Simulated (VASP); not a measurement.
Wanted: the native input for a VASP 6.6.1 run.

```yaml
Task: single point
Functional: r2SCAN
Potentials_or_basis: VASP PAW PBE potentials, release 64 (Cr_pv)
Cutoff: 550 eV
k_mesh: 17 × 17 × 17
Occupations: fermi-dirac, width 0.1 eV
Spin: no spin polarisation
Dipole_correction: no
Further_INCAR_settings: ALGO = Normal; EDIFF = 1e-06; NBANDS = 12
```

The system is Cr.

```
Cr
1.0
    -1.42895    1.42895    1.42895
     1.42895   -1.42895    1.42895
     1.42895    1.42895   -1.42895
Cr
1
Direct
  0.00000 0.00000 0.00000
```

These files were run (other wordings do the same):

POSCAR

```
Cr
1.0
   -1.4289465136      1.4289465136      1.4289465136
    1.4289465136     -1.4289465136      1.4289465136
    1.4289465136      1.4289465136     -1.4289465136
Cr
1
Direct
    0.0000000000      0.0000000000      0.0000000000
```

INCAR.step1

```
SYSTEM = Cr
ALGO     = Normal         ! electronic algorithm
EDIFF    = 1E-5           ! SCF threshold, eV
ENCUT    = 550            ! plane-wave cutoff, eV
GGA      = PE             ! functional
GGA_COMPAT= .False.      
ISMEAR   = -1             ! smearing method
LASPH    = .True.         ! aspherical terms in the spheres
LCHARG   = .False.        ! write CHGCAR
LREAL    = .False.        ! projectors in reciprocal space
LWAVE    = .True.         ! write WAVECAR
NBANDS   = 12             ! bands
NELM     = 120            ! most SCF steps
PREC     = Accurate       ! precision mode
SIGMA    = 0.1            ! smearing width, eV
```

INCAR.step2

```
SYSTEM = Cr
ALGO     = Normal         ! electronic algorithm
EDIFF    = 1E-6           ! SCF threshold, eV
ENCUT    = 550            ! plane-wave cutoff, eV
GGA_COMPAT= .False.      
ISIF     = 2              ! what is computed and relaxed
ISMEAR   = -1             ! smearing method
ISTART   = 1            
LASPH    = .True.         ! aspherical terms in the spheres
LCHARG   = .False.        ! write CHGCAR
LMIXTAU  = .True.       
LREAL    = .False.        ! projectors in reciprocal space
LWAVE    = .False.        ! write WAVECAR
METAGGA  = R2SCAN         ! meta-GGA
NBANDS   = 12             ! bands
NELM     = 120            ! most SCF steps
PREC     = Accurate       ! precision mode
SIGMA    = 0.1            ! smearing width, eV
```

KPOINTS

```
k-points
0
Gamma
  17 17 17
  0 0 0
```

Potentials or basis: VASP PAW PBE potentials, release 64 (Cr_pv).

Command:

```bash
$ cat potpaw_PBE.64/Cr_pv/POTCAR > POTCAR
$ cp INCAR.step1 INCAR
$ mpirun -np 1 vasp_std > vasp.out
$ cp INCAR.step2 INCAR
$ mpirun -np 1 vasp_std > vasp.out
```

Results of the run:

The pressure is -7.3 GPa. The band gap on the k mesh is zero (band 6 reaches 13.12 eV, above the bottom of band 7 at 9.82 eV).

Caveat: the PAW data sets were made with another functional, which shifts forces and pressure a little; the run has no spin polarisation.

Wall time 2.5 min on 1 thread of Intel Xeon 8259CL, with other jobs on the host, peak memory 0.15 GiB.
